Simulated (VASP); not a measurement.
# Al7N (P-43m) in VASP: single point with PBE

Aim: the single point of Al7N with PBE.

Program: VASP 6.6.1. These are calculated values, not measurements. Logs are shortened: lines on timing, memory, paths and dates and some standing lists are left out, and cuts for length are marked.

## (1) The cell of the first run

Symmetry: P-43m, No. 215, cubic system. The conventional cell has a = 5.539 Å, b = 5.539 Å, c = 5.539 Å, α = 90.00°, β = 90.00°, γ = 90.00°. Within 2.5 Å of Al (site symmetry 3m) lie 1 N at 1.91 Å. Within 3.4 Å of Al (site symmetry -42m) lie 4 Al at 2.60 Å. Within 2.5 Å of N (site symmetry -43m) lie 4 Al at 1.91 Å.

The cell was generated, and may not be a known phase.

## (2) Single point, PBE

INCAR reads:

```
SYSTEM = Al7N
PREC = Accurate ; ENCUT = 600
EDIFF = 1E-6 ; ISMEAR = 0
SIGMA = 0.2 ; LREAL = .False.
LASPH = .True. ; NELM = 120
ALGO = Normal ; ISIF = 2
LWAVE = .False. ; LCHARG = .False.
GGA = PE ; NBANDS = 23
GGA_COMPAT = .False.
```

KPOINTS reads:

```
regular mesh
0
Gamma
  3 3 3
  0 0 0
```

POSCAR reads:

```
Al7N
1.0
    5.5392050771      0.0000000000      0.0000000000
    0.0000000000      5.5392050771      0.0000000000
    0.0000000000      0.0000000000      5.5392050771
Al N
7 1
Direct
    0.1987726059      0.1987726059      0.1987726059
    0.0000000000      0.5000000000      0.5000000000
    0.5000000000      0.5000000000      0.0000000000
    0.5000000000      0.0000000000      0.5000000000
    0.8012273941      0.1987726059      0.8012273941
    0.8012273941      0.8012273941      0.1987726059
    0.1987726059      0.8012273941      0.8012273941
    0.0000000000      0.0000000000      0.0000000000
```

Potentials or basis: VASP PAW PBE potentials, release 64 (Al, N).

Launch:

```console
$ cat potpaw_PBE.64/Al/POTCAR potpaw_PBE.64/N/POTCAR > POTCAR
$ mpirun -np 1 vasp_std > vasp.out
```

OUTCAR:

```text
SYSTEM = Al7N
   PREC = Accurate
   ENCUT = 600
   EDIFF = 1E-6
   ISMEAR = 0
   LREAL = .False.
   LASPH = .True.
   NELM = 120
   ISIF = 2
   GGA = PE

 ion  position               nearest neighbor table
   1  0.199  0.199  0.199-   8 1.91   3 2.60   4 2.60   2 2.60   6 3.11   7 3.11   5 3.11
   2  0.000  0.500  0.500-   1 2.60   5 2.60   6 2.60   7 2.60
   3  0.500  0.500  0.000-   1 2.60   5 2.60   6 2.60   7 2.60
   4  0.500  0.000  0.500-   1 2.60   5 2.60   6 2.60   7 2.60
   5  0.801  0.199  0.801-   8 1.91   3 2.60   4 2.60   2 2.60   6 3.11   7 3.11   1 3.11
   6  0.801  0.801  0.199-   8 1.91   3 2.60   4 2.60   2 2.60   5 3.11   7 3.11   1 3.11
   7  0.199  0.801  0.801-   8 1.91   3 2.60   4 2.60   2 2.60   5 3.11   6 3.11   1 3.11
   8  0.000  0.000  0.000-   1 1.91   5 1.91   6 1.91   7 1.91

  LATTYP: Found a simple cubic cell.
 ALAT       =     5.5392050771

  Lattice vectors:

 A1 = (   5.5392050771,   0.0000000000,   0.0000000000)
 A2 = (   0.0000000000,   5.5392050771,   0.0000000000)
 A3 = (   0.0000000000,   0.0000000000,   5.5392050771)

Analysis of symmetry for initial positions (statically):
=====================================================================
 Subroutine PRICEL returns:
 Original cell was already a primitive cell.

 Routine SETGRP: Setting up the symmetry group for a
 simple cubic supercell.

 Subroutine GETGRP returns: Found 24 space group operations
 (whereof 24 operations were pure point group operations)
 out of a pool of 48 trial point group operations.

The static configuration has the point symmetry T_d .

Analysis of symmetry for dynamics (positions and initial velocities):
=====================================================================
 Subroutine PRICEL returns:
 Original cell was already a primitive cell.

 Routine SETGRP: Setting up the symmetry group for a
 simple cubic supercell.

 Subroutine GETGRP returns: Found 24 space group operations
 (whereof 24 operations were pure point group operations)
 out of a pool of 48 trial point group operations.

The dynamic configuration has the point symmetry T_d .

 Subroutine INISYM returns: Found 24 space group operations
 (whereof 24 operations are pure point group operations),
 and found     1 'primitive' translations

----------------------------------------------------------------------------------------

                                     Primitive cell

  volume of cell :     169.9583

  direct lattice vectors                    reciprocal lattice vectors
     5.539205077  0.000000000  0.000000000     0.180531319  0.000000000  0.000000000
     0.000000000  5.539205077  0.000000000     0.000000000  0.180531319  0.000000000
     0.000000000  0.000000000  5.539205077     0.000000000  0.000000000  0.180531319

  length of vectors
     5.539205077  5.539205077  5.539205077     0.180531319  0.180531319  0.180531319

  position of ions in fractional coordinates (direct lattice)
     0.198772606  0.198772606  0.198772606
     0.000000000  0.500000000  0.500000000
     0.500000000  0.500000000  0.000000000
     0.500000000  0.000000000  0.500000000
     0.801227394  0.198772606  0.801227394
     0.801227394  0.801227394  0.198772606
     0.198772606  0.801227394  0.801227394
     0.000000000  0.000000000  0.000000000

  ion indices of the primitive-cell ions
   primitive index   ion index
                 1           1
                 2           2
                 3           3
                 4           4
                 5           5
                 6           6
                 7           7
                 8           8

----------------------------------------------------------------------------------------

 KPOINTS: regular mesh

Automatic generation of k-mesh.
 Grid dimensions read from file:
 generate k-points for:    3    3    3

 Generating k-lattice:

  Cartesian coordinates                     Fractional coordinates (reciprocal lattice)
     0.060177106  0.000000000  0.000000000     0.333333333  0.000000000  0.000000000
     0.000000000  0.060177106  0.000000000     0.000000000  0.333333333  0.000000000
     0.000000000  0.000000000  0.060177106     0.000000000  0.000000000  0.333333333

  Length of vectors
     0.060177106  0.060177106  0.060177106

  Shift w.r.t. Gamma in fractional coordinates (k-lattice)
     0.000000000  0.000000000  0.000000000

 Subroutine IBZKPT returns following result:
 ===========================================

 Found      4 irreducible k-points:

 Following reciprocal coordinates:
            Coordinates               Weight
  0.000000  0.000000  0.000000      1.000000
  0.333333  0.000000  0.000000      6.000000
  0.333333  0.333333  0.000000     12.000000
  0.333333  0.333333  0.333333      8.000000
   k-points           NKPTS =      4   k-points in BZ     NKDIM =      4   number of bands    NBANDS=     23
   number of dos      NEDOS =    301   number of ions     NIONS =      8
   total plane-waves  NPLWV = 110592
   dimension x,y,z NGX =    48 NGY =   48 NGZ =   48
   dimension x,y,z NGXF=    96 NGYF=   96 NGZF=   96
   ions per type =               7   1
   NGX,Y,Z   is equivalent  to a cutoff of  14.41, 14.41, 14.41 a.u.
   NGXF,Y,Z  is equivalent  to a cutoff of  28.81, 28.81, 28.81 a.u.
 SYSTEM =  Al7N
   PREC   = accura    normal or accurate (medium, high low for compatibility)
   ISTART =      0    job   : 0-new  1-cont  2-samecut
   ICHARG =      2    charge: 1-file 2-atom 10-const
   ISPIN  =      1    spin polarized calculation?
   LNONCOLLINEAR =      F non collinear calculations
   LSORBIT =      F    spin-orbit coupling
   LASPH  =      T    aspherical Exc in radial PAW
   ENCUT  =  600.0 eV  44.10 Ry    6.64 a.u.  11.06 11.06 11.06*2*pi/ulx,y,z
   NELM   =    120;   NELMIN=  2; NELMDL= -5     # of ELM steps
   EDIFF  = 0.1E-05   stopping-criterion for ELM
   LREAL  =      F    real-space projection
   EDIFFG = 0.1E-04   stopping-criterion for IOM
   NSW    =      0    number of steps for IOM
   IBRION =     -1    ionic relax: 0-MD 1-quasi-New 2-CG
   NFREE  =      0    steps in history (QN), initial steepest desc. (CG)
   ISIF   =      2    stress and relaxation
   ISYM   =      2    0-nonsym 1-usesym 2-fastsym
   POTIM  = 0.5000    time-step for ionic-motion
   TEBEG  =    0.0;   TEEND  =   0.0 temperature during run
   PSTRESS=    0.0 pullay stress
   NELECT =      26.0000    total number of electrons
   NUPDOWN=      -1.0000    fix difference up-down
   EMIN   =  10.00;   EMAX   =-10.00  energy-range for DOS
   EFERMI =   0.00;   METHOD = LEGACY
   ISMEAR =     0;   SIGMA  =   0.20  broadening in eV -4-tet -1-fermi 0-gaus
   EFERMI_NEDOS =   21; number of points for ismear=-14 and -15
   IALGO  =     38    algorithm
   IMIX   =      4    mixing-type and parameters
     AMIX     =   0.40;   BMIX     =  1.00
     AMIX_MAG =   1.60;   BMIX_MAG =  1.00
  volume/ion in A,a.u.               =      21.24       143.37
  Fermi-wavevector in a.u.,A,eV,Ry     =   0.875559  1.654566 10.430263  0.766603
  Thomas-Fermi vector in A             =   1.995246
   LORBIT       =      0    0 simple, 1 ext, 2 COOP (PROOUT), +10 PAW based schemes
   GGA     = PE    functional components
   LHFCALC =     F    Hartree Fock is set to
   AEXX    =    0.0000 exact exchange contribution
   IVDW    =     0    specifies the selected vdW correction
   LEPSILON=     F    determine dielectric tensor
   LRPA    =     F    only Hartree local field effects (RPA)
 non-spin polarized calculation
 Gauss-broadening in eV      SIGMA  =   0.20
  energy-cutoff  :      600.00
  volume of cell :      169.96
 maximum number of plane-waves:      5716
 NGX is ok and might be reduce to    48

 number of electron      26.0000002 magnetization

 Free energy of the ion-electron system (eV)
  ---------------------------------------------------
  ext. energy  EPLUGINS =         0.00000000
  ---------------------------------------------------
  free energy    TOTEN  =       -32.75864059 eV

  energy without entropy =      -32.59682110  energy(sigma->0) =      -32.67773085

 E-fermi :   4.6324     XC(G=0):  -8.8459

 val. band max:        4.6275783116   @ k =   0.3333   0.3333   0.0000
 cond. band min:       4.6695136683   @ k =   0.3333   0.3333   0.3333
 fundamental gap:      0.0419353567
 Fermi energy:         4.6323855952

 k-point     1 :       0.0000    0.0000    0.0000
  band No.  band energies     occupation
      1     -11.3980      2.00000
      2      -3.4160      2.00000
      3      -1.6880      2.00000
      4      -1.6880      2.00000
      5      -1.6880      2.00000
      6       0.0966      2.00000
      7       0.0966      2.00000
      8       1.6319      2.00000
      9       1.6319      2.00000
     10       1.6319      2.00000
     11       4.2047      1.99750
     12       4.2047      1.99750
     13       4.2047      1.99750
     14       4.9300      0.03537
     15       6.0332      0.00000
     16       6.0332      0.00000
     17       6.4344      0.00000
     18       6.4344      0.00000
     19       6.4344      0.00000
     20       6.9046      0.00000
     21       6.9046      0.00000
     22       6.9046      0.00000
     23       9.2756      0.00000

 k-point     2 :       0.3333    0.0000    0.0000
  band No.  band energies     occupation
      1     -11.3876      2.00000
      2      -3.3576      2.00000
      3      -2.0409      2.00000
      4      -1.5893      2.00000
      5      -1.5893      2.00000
      6      -0.1347      2.00000
      7       0.4330      2.00000
      8       1.4874      2.00000
      9       1.4874      2.00000
     10       2.5569      2.00000
     11       2.6732      2.00000
     12       3.7397      2.00000
     13       3.7397      2.00000
     14       4.9044      0.05445
     15       5.9387      0.00000
     16       5.9758      0.00000
     17       5.9758      0.00000
     18       6.8492      0.00000
     19       7.6118      0.00000
     20       8.0865      0.00000
     21       8.0865      0.00000
     22       8.1707      0.00000
     23       8.5776      0.00000

 k-point     3 :       0.3333    0.3333    0.0000
  band No.  band energies     occupation
      1     -11.3783      2.00000
      2      -3.0849      2.00000
      3      -2.5398      2.00000
      4      -1.6008      2.00000
      5      -0.9252      2.00000
      6      -0.7183      2.00000
      7       0.0784      2.00000
      8       0.9670      2.00000
      9       2.2003      2.00000
     10       2.5785      2.00000
     11       2.5927      2.00000
     12       3.8017      2.00000
     13       4.1864      1.99839
     14       4.6276      1.02712
     15       4.7161      0.55383
     16       6.3645      0.00000
     17       6.4416      0.00000
     18       6.8445      0.00000
     19       7.7747      0.00000
     20       8.2456      0.00000
     21       8.6250      0.00000
     22       9.3507      0.00000
     23      10.1036      0.00000

 k-point     4 :       0.3333    0.3333    0.3333
  band No.  band energies     occupation
      1     -11.3699      2.00000
      2      -2.7959      2.00000
      3      -2.2345      2.00000
      4      -2.2345      2.00000
      5      -0.7086      2.00000
      6      -0.5445      2.00000
      7      -0.5445      2.00000
      8       0.5154      2.00000
      9       2.0520      2.00000
     10       2.0520      2.00000
     11       2.4123      2.00000
     12       4.6695      0.79291
     13       4.6695      0.79291
     14       5.1036      0.00086
     15       5.4208      0.00000
     16       6.4783      0.00000
     17       6.4783      0.00000
     18       7.8843      0.00000
     19       7.8843      0.00000
     20       7.9600      0.00000
     21       8.9402      0.00000
     22       8.9402      0.00000
     23       9.5175      0.00000

------------------------ aborting loop because EDIFF is reached ----------------------------------------

  FORCE on cell =-STRESS in cart. coord.  units (eV):
  Direction    XX          YY          ZZ          XY          YZ          ZX
  --------------------------------------------------------------------------------------
  -------------------------------------------------------------------------------------
  Total        0.3572292      0.3572292      0.3572292     -0.0000000     -0.0000000     -0.0000000
  in kB        3.3675586      3.3675586      3.3675586     -0.0000000     -0.0000000     -0.0000000
  external PRESSURE =       3.3675586 kB  Pullay stress =       0.0000000 kB

 VOLUME and BASIS-vectors are now :
 -----------------------------------------------------------------------------
  energy-cutoff  :      600.00
  volume of cell :      169.96
      direct lattice vectors                 reciprocal lattice vectors
     5.539205077  0.000000000  0.000000000     0.180531319  0.000000000  0.000000000
     0.000000000  5.539205077  0.000000000     0.000000000  0.180531319  0.000000000
     0.000000000  0.000000000  5.539205077     0.000000000  0.000000000  0.180531319

 POSITION                                       TOTAL-FORCE (eV/Angst)
 -----------------------------------------------------------------------------------
      1.10104      1.10104      1.10104        -0.025973     -0.025973     -0.025973
      0.00000      2.76960      2.76960        -0.000000     -0.000000      0.000000
      2.76960      2.76960      0.00000        -0.000000     -0.000000     -0.000000
      2.76960      0.00000      2.76960        -0.000000     -0.000000     -0.000000
      4.43816      1.10104      4.43816         0.025973     -0.025973      0.025973
      4.43816      4.43816      1.10104         0.025973      0.025973     -0.025973
      1.10104      4.43816      4.43816        -0.025973      0.025973      0.025973
      0.00000      0.00000      0.00000         0.000000     -0.000000      0.000000
 -----------------------------------------------------------------------------------
    total drift:                                0.000000      0.000000     -0.000000

  FREE ENERGIE OF THE ION-ELECTRON SYSTEM (eV)
  ---------------------------------------------------
  free  energy   TOTEN  =       -32.7586405933 eV

  energy  without entropy=      -32.5968211038  energy(sigma->0) =      -32.67773085
```

Wall time 31 s (1 thread of Intel Xeon (Emerald Rapids), shared host); peak memory 0.3 GiB.

What came out:

```
Free energy            : -32.7586 eV
Pressure               : 0.3 GPa
Largest force          : 0.045 eV/Å
Band gap on the k mesh : zero (bands 13 and 14 overlap by 0.04 eV)
```

Forces in eV/Å, atoms in the order of the input:
```
Al  -0.026 -0.026 -0.026
Al   0.000  0.000  0.000
Al   0.000  0.000  0.000
Al   0.000  0.000  0.000
Al   0.026 -0.026  0.026
Al   0.026  0.026 -0.026
Al  -0.026  0.026  0.026
N    0.000  0.000  0.000
```

Caveat: the k points lie up to 0.38 Å⁻¹ apart; semilocal functionals underestimate gaps, and a narrow one can read as zero.

The gap in the log of VASP goes by the Fermi energy; the results here count the filled bands.